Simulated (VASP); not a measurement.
Cs, 1 atom in the cell. It takes space group Fm-3m (No. 225, cubic). The conventional cell has a = 5.569 Å, b = 5.569 Å, c = 5.569 Å, α = 90.00°, β = 90.00°, γ = 90.00°. Within 5.2 Å of Cs (site symmetry m-3m) lie 12 Cs at 3.94 Å. This isn't the form of Cs at room conditions, which is bcc.

```yaml
Program: VASP 6.6.1
Task: single point
Functional: LDA
Potentials_or_basis: VASP PAW LDA potentials, release 64 (Cs_sv)
Cutoff: 500 eV
k_mesh: 10 × 10 × 10
Occupations: fermi-dirac, width 0.1 eV
Spin: no spin polarisation
Dipole_correction: no
Further_INCAR_settings: ALGO = Normal; EDIFF = 1e-06; NBANDS = 10
```

Potentials or basis: VASP PAW LDA potentials, release 64 (Cs_sv).

The run is started by

```console
$ cat potpaw_LDA.64/Cs_sv/POTCAR > POTCAR
$ mpirun -np 1 vasp_std > vasp.out
```

Hardware: 1 thread of Intel(R) Xeon(R) Processor (Emerald Rapids), on a shared host.

Question: Estimate the wall time of this run.

Answer: Wall time 12 s on 1 thread of Intel(R) Xeon(R) Processor (Emerald Rapids), on a shared host, peak memory 0.15 GiB. Counts: scf iterations 10, k points 47.
